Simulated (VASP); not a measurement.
Runs of VASP 6.6.1 on CdS. Symmetry: Pm-3m, No. 221, cubic system. The conventional cell has a = 3.387 Å, b = 3.387 Å, c = 3.387 Å, α = 90.00°, β = 90.00°, γ = 90.00°. Cd (site symmetry m-3m) has 8 S at 2.93 Å and 6 Cd at 3.39 Å within 3.9 Å. Within 3.9 Å of S (site symmetry m-3m) lie 8 Cd at 2.93 Å and 6 S at 3.39 Å. 

| level | potentials or basis | spin | k mesh | gap on the mesh (eV) | pressure (GPa) |
| --- | --- | --- | --- | --- | --- |
| PBE | VASP PAW PBE potentials, release 64 (Cd, S) | non-collinear, zero start, SOC | 4 × 4 × 4 | - | 1.7 |
| LDA | VASP PAW LDA potentials, release 64 (Cd, S) | off | 8 × 8 × 8 | none | (a) |
| PBEsol | VASP PAW PBE potentials, release 64 (Cd, S) | off | 4 × 4 × 4 | none | -2.5 |
| LDA | VASP PAW LDA potentials, release 64 (Cd, S) | off | 4 × 4 × 4 | none | -5.0 |

Alike in all rows: task single point; cell as given; cutoff (eV) 500; smearing fermi-dirac 0.02 eV.

Problem. Fill in the values left out.

Solution. (a) -5.1.

Caveats: some runs use coarse meshes; the structure was generated, so it needn't be the stable form of CdS; the cell stands under tension (at least some runs); the PAW data sets were made with another functional, which shifts forces and pressure a little (at least some runs).

A k mesh can miss the band edges, and rows without SOC leave out spin-orbit coupling on Cd.

A gap of «none» marks levels without a gap at the run's occupations.

Wall time of the runs with 2 atoms in the input: PBEsol single point, 8.3 s; LDA single point (2 runs), 6.9 to 11 s each; PBE single point with spin-orbit coupling, 26 s. They ran on one MPI rank of Intel Xeon Platinum 8488C (Sapphire Rapids). Launch command of the longest: `mpirun -np 1 vasp_ncl > vasp.out`. The times give a sense of scale, and aren't a controlled comparison. The hosts were shared, so the times are rough.
